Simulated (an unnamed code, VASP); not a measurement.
Si in VASP and in the unnamed code

```
CELL_PARAMETERS angstrom
2.67537 0.00000 0.00000
-1.33768 2.31693 0.00000
0.00000 0.00000 8.88703
ATOMIC_POSITIONS crystal
Si 0.00000 0.00000 0.00000
Si 0.00000 0.00000 0.50000
Si 0.33333 0.66667 0.25000
Si 0.66667 0.33333 0.75000
```

Alike in both runs: task single point; functional r2SCAN; k mesh 15 × 15 × 4; occupations fermi-dirac, width 0.1 eV; no spin polarisation.

```csv
,VASP,unnamed code
version,VASP 6.6.1,unnamed code
potentials or method,"VASP PAW PBE potentials, release 64 (Si)","plane waves (500 eV) with PAW, scalar-relativistic"
plane-wave cutoff (eV),520,500
valence electrons in the cell,16,16
```

VASP gave:

- pressure (GPa): -0.1
- traceless stress, the component that is largest in VASP (GPa): 2.14

Problem. Which values does the unnamed code return?

Solution. Pressure (GPa): -0.2; traceless stress, the component that is largest in VASP (GPa): 2.13.

VASP's potentials were made for PBE, not for r2SCAN. The functional is the same, so the differences come from potentials, cutoffs and numerics.

How long it took:

|  | VASP | unnamed code |
| --- | --- | --- |
| wall time | not given | 13 s |
| run on | 1 core | 1 thread |
| processor | Intel Xeon Platinum 8488C (Sapphire Rapids) | Intel Xeon Platinum 8259CL (Skylake/Cascade Lake) |
| launch command | `mpirun -np 1 vasp_std > vasp.out` | `dft run input.yaml --threads 1 --pin off --max-ram 3584MiB --backend cpu --events-out ev --progress --plain --runs-dir out` |

Each run was timed once on a host shared with other jobs, which can slow it. A time includes anything else that the run computed. The unnamed code was a development build. These times show the scale of the cost.
